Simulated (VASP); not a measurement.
Write the native input for VASP 6.6.1 that does the following.

| Property | Result |
| --- | --- |
| Task | single point |
| Functional | LDA |
| Potentials or basis | VASP PAW LDA potentials, release 64 (Mg, Zn, S) |
| Cutoff | 520 eV |
| k mesh | 8 × 8 × 4 |
| Occupations | gaussian, width 0.02 eV |
| Spin | no spin polarisation |
| Dipole correction | no |
| k mesh for the DOS | 12 × 12 × 6 |
| Occupations for the DOS | tetrahedron |
| Further INCAR settings | ALGO = Normal; EDIFF = 1e-06 |

The system is Mg3ZnS4.

```
CELL_PARAMETERS angstrom
3.67739 0.00000 0.00000
0.00000 3.67739 0.00000
0.00000 0.00000 10.39717
ATOMIC_POSITIONS crystal
Mg 0.00000 0.00000 0.75271
Mg 0.00000 0.00000 0.24729
Mg 0.50000 0.50000 0.50000
Zn 0.50000 0.50000 0.00000
S 0.00000 0.00000 0.00000
S 0.50000 0.50000 0.24635
S 0.00000 0.00000 0.50000
S 0.50000 0.50000 0.75365
```

The input as run:

POSCAR

```
Mg3ZnS4
1.0
    3.6773858386      0.0000000000      0.0000000000
    0.0000000000      3.6773858386      0.0000000000
    0.0000000000      0.0000000000     10.3971709168
Mg Zn S
3 1 4
Direct
    0.0000000000      0.0000000000      0.7527096808
    0.0000000000      0.0000000000      0.2472903192
    0.5000000000      0.5000000000      0.5000000000
    0.5000000000      0.5000000000      0.0000000000
    0.0000000000      0.0000000000      0.0000000000
    0.5000000000      0.5000000000      0.2463497134
    0.0000000000      0.0000000000      0.5000000000
    0.5000000000      0.5000000000      0.7536502866
```

INCAR.step1

```
PREC = Accurate ; ENCUT = 520
EDIFF = 1E-6 ; ISMEAR = 0
SIGMA = 0.02 ; LREAL = F
LASPH = T ; NELM = 120
ALGO = Normal ; ISIF = 2
LWAVE = F ; LCHARG = T
GGA = CA ; NBANDS = 31
GGA_COMPAT = F ; NEDOS = 2001
LORBIT = 11
```

KPOINTS.step1

```
regular mesh
0
Gamma
  8 8 4
```

INCAR.step2

```
PREC = Accurate ; ENCUT = 520
EDIFF = 1E-6 ; ISMEAR = -5
SIGMA = 0.02 ; LREAL = F
LASPH = T ; NELM = 120
ALGO = Normal ; ISIF = 2
LWAVE = F ; LCHARG = F
GGA = CA ; LORBIT = 11
NEDOS = 1001 ; ICHARG = 11
GGA_COMPAT = F
```

KPOINTS.step2

```
regular mesh
0
Gamma
  12 12 6
```

Potentials or basis: VASP PAW LDA potentials, release 64 (Mg, Zn, S).

Command:

```sh
$ cat potpaw_LDA.64/Mg/POTCAR potpaw_LDA.64/Zn/POTCAR potpaw_LDA.64/S/POTCAR > POTCAR
$ cp INCAR.step1 INCAR
$ cp KPOINTS.step1 KPOINTS
$ mpirun -np 1 vasp_std > vasp.out
$ cp INCAR.step2 INCAR
$ cp KPOINTS.step2 KPOINTS
$ mpirun -np 1 vasp_std > vasp.out
```

It gave:

| Item | Value |
| --- | --- |
| Valence electrons inside the program's atomic spheres | Mg 0.32, 0.31 (each value once); Zn 10.61; S 3.73, 3.78, 3.79 (each value once) |

Run time: 9.2 min on 1 thread of Oxide Virtual Turin-like Processor, on a shared host, peak memory 0.45 GiB.
